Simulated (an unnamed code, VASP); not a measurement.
BAs: VASP beside the unnamed code

Contents of POSCAR:

```
BAs
1.0
    0.0000000000      2.3919171962      2.2962405084
    2.3919171962      0.0000000000      2.2962405084
    2.3919171962      2.3919171962      0.0000000000
B As
1 1
Direct
    0.0000000000      0.0000000000      0.0000000000
    0.7500000000      0.7500000000      0.7500000000
```

File INCAR.step1:

```
  PREC = Accurate
  ENCUT = 520
  ISMEAR = 0
  SIGMA = 0.05
  LREAL = False
  LASPH = True
  NELM = 100
  NBANDS = 11
  GGA = PE
  ALGO = Normal
  EDIFF = 1E-4
  LWAVE = True
  LCHARG = False
```

File INCAR.step2:

```
  PREC = Accurate
  ENCUT = 520
  EDIFF = 1E-6
  ISMEAR = 0
  SIGMA = 0.05
  LREAL = False
  LASPH = True
  NELM = 100
  ALGO = Normal
  ISIF = 2
  LWAVE = False
  LCHARG = False
  METAGGA = R2SCAN
  LMIXTAU = True
  NBANDS = 11
  ISTART = 1
```

The input KPOINTS:

```
regular mesh
0
Gamma
  10 10 10
```

Input for the unnamed code:

```yaml
crystal:
  lattice:
    - [0.0, 2.3919171962, 2.2962405084]
    - [2.3919171962, 0.0, 2.2962405084]
    - [2.3919171962, 2.3919171962, 0.0]
  atoms:
    - { symbol: B, position: [0.0, 0.0, 0.0] }
    - { symbol: As, position: [0.75, 0.75, 0.75] }
basis:
  ecutwfc: 500
kpoints:
  mp_grid: { grid: [10, 10, 10] }
hamiltonian:
  xc: r2scan
scf:
  occupations: { method: gaussian, width: 0.05 }
output:
  forces: true
  stress: true
  eigenvalues: true
```

Change from the starting cell: strain +0.000 along x and y, -0.040 along z, atoms carried along.

Alike in both runs: task single point; functional r2SCAN; k mesh 10 × 10 × 10; occupations gaussian, width 0.05 eV; no spin polarisation.

|  | VASP | unnamed code |
| --- | --- | --- |
| version | VASP 6.6.1 | unnamed code |
| potentials or method | VASP PAW PBE potentials, release 64 (B, As) | scalar-relativistic, plane waves, PAW |
| plane-wave cutoff (eV) | 520 | 500 |
| valence electrons in the cell | 8 | 18 |

|  | VASP | unnamed code | unnamed code less VASP |
| --- | --- | --- | --- |
| gap on the k mesh at the Fermi level (eV) | 0.68 | 0.68 | +0.002 |
| least direct gap on the mesh (eV) | 3.03 | 3.03 | -0.004 |
| pressure (GPa) | 6.6 | 6.2 | -0.35 |
| traceless stress, the component that is largest in VASP (GPa) | 5.89 | 5.91 | +0.014 |

VASP's potentials were made for PBE, not for r2SCAN. VASP's potentials hold 8 valence electrons a cell and the unnamed code's 18, so a difference there can come from the potentials and not from the codes.

How long it took:

- unnamed code: 4.7 s of wall time on 2 threads of an Intel Xeon Platinum 8259CL (Skylake/Cascade Lake), started by `dft run input.yaml --threads 2 --pin off --max-ram 5120MiB --backend cpu --events-out ev --progress --plain --runs-dir out`.

Each run was timed once on a shared host, so it is rough. A time includes anything else that the run computed. The unnamed code was a development build.
